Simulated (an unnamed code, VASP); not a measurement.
# WS2: VASP beside the unnamed code

POSCAR

```
WS2
1.0
    3.1814117282      0.0000000000      0.0000000000
   -1.5907058641      2.7551833765      0.0000000000
    0.0000000000      0.0000000000     23.6881463475
W S
2 4
Direct
    0.3333333333      0.6666666667      0.6379434935
    0.6666666667      0.3333333333      0.3620565065
    0.3333333333      0.6666666667      0.2962425097
    0.6666666667      0.3333333333      0.5816022439
    0.3333333333      0.6666666667      0.4278961777
    0.6666666667      0.3333333333      0.7037574903
```

INCAR.step1

```
  ALGO = Normal
  EDIFF = 1E-4
  ENCUT = 520
  GGA = PE
  ISMEAR = 0
  LASPH = True
  LCHARG = False
  LREAL = False
  LWAVE = True
  NBANDS = 35
  NELM = 100
  PREC = Accurate
  SIGMA = 0.05
```

Contents of INCAR.step2:

```
  ALGO = Normal
  EDIFF = 1E-6
  ENCUT = 520
  ISIF = 2
  ISMEAR = 0
  ISTART = 1
  LASPH = True
  LCHARG = False
  LMIXTAU = True
  LREAL = False
  LWAVE = False
  METAGGA = R2SCAN
  NBANDS = 35
  NELM = 100
  PREC = Accurate
  SIGMA = 0.05
```

Contents of KPOINTS:

```
k-points
0
Gamma
  12 12 2
```

Input for the unnamed code:

```yaml
crystal:
  lattice:
    - [3.1814117282, 0.0, 0.0]
    - [-1.5907058641, 2.7551833765, 0.0]
    - [0.0, 0.0, 23.6881463475]
  atoms:
    - { symbol: W, position: [0.3333333333, 0.6666666667, 0.6379434935] }
    - { symbol: W, position: [0.6666666667, 0.3333333333, 0.3620565065] }
    - { symbol: S, position: [0.3333333333, 0.6666666667, 0.2962425097] }
    - { symbol: S, position: [0.6666666667, 0.3333333333, 0.5816022439] }
    - { symbol: S, position: [0.3333333333, 0.6666666667, 0.4278961777] }
    - { symbol: S, position: [0.6666666667, 0.3333333333, 0.7037574903] }
basis:
  ecutwfc: 500
kpoints:
  mp_grid: { grid: [12, 12, 2] }
hamiltonian:
  xc: r2scan
scf:
  occupations: { method: gaussian, width: 0.05 }
output:
  forces: true
  stress: true
  eigenvalues: true
  write_density: true
  write_potential: true
  elf: true
  volumetric_format: npy
```

Alike in both runs: task single point; functional r2SCAN; k mesh 12 × 12 × 2; occupations gaussian, width 0.05 eV; no spin polarisation.

```csv
,VASP,unnamed code
version,VASP 6.6.1,unnamed code
potentials or method,"VASP PAW PBE potentials, release 64 (W_sv, S)","scalar-relativistic, plane waves, PAW"
plane-wave cutoff (eV),520,500
valence electrons in the cell,52,52
```

|  | VASP | unnamed code | unnamed code less VASP |
| --- | --- | --- | --- |
| gap on the k mesh at the Fermi level (eV) | 0.47 | 0.45 | -0.021 |
| least direct gap on the mesh (eV) | 1.19 | 1.18 | -0.010 |
| rms of the force components (eV/Å) | 1.648 | 1.643 | -0.0047 |

VASP's potentials were made for PBE, not for r2SCAN. Atom by atom the forces differ by 0.010 eV/Å (rms over components). The unnamed code's warnings: xc potential rough in thin density.

Spin-orbit coupling is off throughout.

Time and hardware:

|  | VASP | unnamed code |
| --- | --- | --- |
| wall time | not given | 58 s |
| run on | 1 core | 1 thread |
| processor | Intel Xeon Platinum 8259CL (Skylake/Cascade Lake) | Intel Xeon at 2.7 GHz |
| launch command | `mpirun -np 1 vasp_std > vasp.out` | `dft run input.yaml --threads 1 --pin off --max-ram 2560MiB --backend cpu --events-out ev --progress --plain --runs-dir out` |

Each run was timed once on a host shared with other jobs, which can slow it. A time includes anything else that the run computed. The unnamed code was a development build. These times show the scale of the cost.
